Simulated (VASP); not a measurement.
Wanted: the native input for a VASP 6.6.1 run.

```
Task                   : single point
Functional             : PBE
Potentials or basis    : VASP PAW PBE potentials, release 64 (Ga_d, Si)
Cutoff                 : 500 eV
k mesh                 : 6 × 6 × 2
Occupations            : gaussian, width 0.1 eV
Spin                   : no spin polarisation
Dipole correction      : no
Further INCAR settings : ALGO = Normal; EDIFF = 1e-06; NBANDS = 36
```

The structure of Ga4Si lies in POSCAR:

```
Ga4Si
1.0
    3.1839484868     -0.0000000030      0.0000000000
   -1.5919742408      2.7573802754      0.0000000000
    0.0000000000      0.0000000000     10.5241054506
Ga Si
4 1
Direct
    0.3333333333      0.6666666667      0.8205116769
    0.3333333333      0.6666666667      0.3891570286
    0.6666666667      0.3333333333      0.1794883231
    0.6666666667      0.3333333333      0.6108429714
    0.0000000000      0.0000000000      0.0000000000
```

The cell was generated, and may not be a known phase.

These files were run (other wordings do the same):

INCAR

```
  ALGO = Normal
  EDIFF = 1E-6
  ENCUT = 500
  GGA = PE
  GGA_COMPAT = False
  ISIF = 2
  ISMEAR = 0
  LASPH = True
  LCHARG = False
  LREAL = False
  LWAVE = False
  NBANDS = 36
  NELM = 120
  PREC = Accurate
  SIGMA = 0.1
```

KPOINTS

```
k-points
0
Gamma
  6 6 2
```

Potentials or basis: VASP PAW PBE potentials, release 64 (Ga_d, Si).

The run is started by

```bash
$ cat potpaw_PBE.64/Ga_d/POTCAR potpaw_PBE.64/Si/POTCAR > POTCAR
$ mpirun -np 1 vasp_std > vasp.out
```

Results of the run:

| Property | Result |
| --- | --- |
| Pressure | 0.1 GPa |
| Largest force | 0.018 eV/Å |
| Band gap on the k mesh | zero (bands 28 and 29 overlap by 6.63 eV) |

Caveat: the k points lie up to 0.38 Å⁻¹ apart, too coarse for converged energies and pressures of a metal.

It took 84 s on 1 thread of Intel Xeon 8259CL (shared host), peak memory 0.18 GiB.
